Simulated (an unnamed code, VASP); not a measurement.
Li3Ta2O in VASP and in the unnamed code

```
Li Ta O
1.0
     2.46214    1.42152    3.65404
    -2.46214    1.42152    3.65404
     0.00000   -2.84304    3.65404
Li Ta O
3 2 1
Direct
  0.50000 0.50000 0.00000
  0.00000 0.50000 0.50000
  0.50000 0.00000 0.50000
  0.11971 0.11971 0.11971
  0.88029 0.88029 0.88029
  0.50000 0.50000 0.50000
```

Alike in both runs: functional PBE; k mesh 6 × 6 × 6; occupations gaussian, width 0.1 eV; no spin polarisation.

The unnamed code relaxed the structure, and its values are those at the end. VASP's run is a single point on that final structure, the one shown.

|  | VASP | unnamed code |
| --- | --- | --- |
| version | VASP 6.6.1 | unnamed code |
| potentials or method | VASP PAW PBE potentials, release 64 (Li_sv, Ta_pv, O) | scalar-relativistic, plane waves, PAW |
| plane-wave cutoff (eV) | 520 | 420 |
| valence electrons in the cell | 37 | 41 |

VASP gave:

```
gap on the k mesh at the Fermi level (eV) : none
rms of the force components (eV/Å)        : 0.001
```

Problem. Which values does the unnamed code return?

Solution. gap on the k mesh at the Fermi level (eV): none; rms of the force components (eV/Å): 0.004.

A gap of «none» marks a metal or a gap that the smearing closes. VASP's potentials hold 37 valence electrons a cell and the unnamed code's 41, so a difference there can come from the potentials and not from the codes.

Spin-orbit coupling is off throughout. Noted on VASP's run: the cutoff is under 1.25 times that of the potentials, so the pressure is a little rough.

Time and hardware:

|  | VASP | unnamed code |
| --- | --- | --- |
| wall time | not given | 69 s |
| run on | 1 core | 1 thread |
| processor | Intel Xeon 6975P-C (Granite Rapids) | Arm Neoverse N1 |
| launch command | `mpirun -np 1 vasp_std > vasp.out` | `dft run input.yaml --threads 1 --pin off --max-ram 2560MiB --backend cpu --events-out ev --progress --plain --runs-dir out` |

Each run was timed once on a host shared with other jobs, which can slow it. The unnamed code's time covers its whole relaxation, of 10 steps. The unnamed code was a development build. These times show the scale of the cost.
